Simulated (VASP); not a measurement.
A run of VASP 6.6.1 is set up as follows.

The input INCAR:

```
ALGO = Normal
EDIFF = 1E-6
ENCUT = 500
GGA = PS
GGA_COMPAT = False
ISIF = 2
ISMEAR = -1
LASPH = True
LCHARG = False
LREAL = False
LWAVE = False
NBANDS = 8
NELM = 120
PREC = Accurate
SIGMA = 0.05
```

Contents of KPOINTS:

```
k-points
0
Gamma
  17 17 17
```

File POSCAR:

```
Sb
1.0
    0.0000000000      1.8779425750      1.8779425750
    1.8779425750      0.0000000000      1.8779425750
    1.8779425750      1.8779425750      0.0000000000
Sb
1
Direct
    0.0000000000      0.0000000000      0.0000000000
```

Potentials or basis: VASP PAW PBE potentials, release 64 (Sb).

Launch:

```console
$ cat potpaw_PBE.64/Sb/POTCAR > POTCAR
$ mpirun -np 1 vasp_std > vasp.out
```

What does it give for the pressure?

228.3 GPa.

Predict the band gap on the k mesh.

zero (an odd number of electrons rules out a gap without spin polarisation).

Caveat: the cell stands under pressure; the PAW data sets were made with another functional, which shifts forces and pressure a little; spin-orbit coupling is left out, which moves the levels of the heavy elements; an odd number of electrons without spin polarisation forces a metal; a magnetic or distorted state may lie lower.

Cost: the PBEsol single point behind this needed 7.9 s of wall time on one MPI rank of Intel Xeon 8481C. The host was shared, so the time is rough.
